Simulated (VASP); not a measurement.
CrPdS2: single point with r2SCAN+U

The system is CrPdS2.

```
CELL_PARAMETERS angstrom
1.70693 3.05675 0.05628
-1.74882 3.08094 0.01370
0.09748 -1.96664 6.46538
ATOMIC_POSITIONS crystal
Pd 0.09279 0.99162 0.99325
S 0.20352 0.05576 0.41676
S 0.27188 0.25599 0.74654
Cr 0.84364 0.87714 0.55043
```

```
Program                : VASP 6.6.1
Task                   : single point
Functional             : r2SCAN
Potentials or basis    : VASP PAW PBE potentials, release 64 (Pd, S, Cr_pv)
Cutoff                 : 520 eV
k mesh                 : 6 × 6 × 3, shifted
Occupations            : gaussian, width 0.2493 eV
Spin                   : no spin polarisation
Hubbard terms          : Cr d U = 3.87 eV
Dipole correction      : no
Further INCAR settings : ALGO = Normal; EDIFF = 1e-07; NBANDS = 25
```

* Pressure: 8.4 GPa
* Largest force: 6.964 eV/Å
* Band gap on the k mesh: zero (bands 17 and 18 overlap by 1.10 eV)
* Valence electrons inside the program's atomic spheres: Pd 9.23; S 3.76, 3.69; Cr 11.29

Forces on the atoms (eV/Å):
```
Pd   0.174 -0.103  0.692
S   -2.461  0.286 -6.508
S   -1.339  0.098  3.673
Cr   3.627 -0.281  2.142
```

Stress tensor (GPa, compression positive):
```
 2.66  8.95  1.26
 8.95  7.03  1.03
 1.26  1.03 15.55
```

Levels at points of the mesh, in eV from the Fermi level:
| k point | band 15 | band 16 | band 17 | band 18 | band 19 | band 20 |
| --- | --- | --- | --- | --- | --- | --- |
| (0.00, 0.08, 0.00) | -0.96 | -0.53 | 0.96 | 1.25 | 1.72 | 1.93 |

Eigenvalues of the final occupation matrices:
```csv
site,spin,trace,eigenvalues
site 4 d,1,2.23,0.20 0.30 0.42 0.50 0.81
site 4 d,2,2.23,0.20 0.30 0.42 0.50 0.81
```

Wall time 13 min on 1 thread of AMD EPYC 7R13 Processor (Zen 3), with other jobs on the host, peak memory 0.24 GiB.

Caveat: the stress differs along the axes, from 3 to 16 GPa; the PAW data sets were made with another functional, which shifts forces and pressure a little; the run has no spin polarisation; U without spin polarisation on a metal has little footing. Spin polarisation is off, so any magnetic state and its effect on volume and gap are missing.
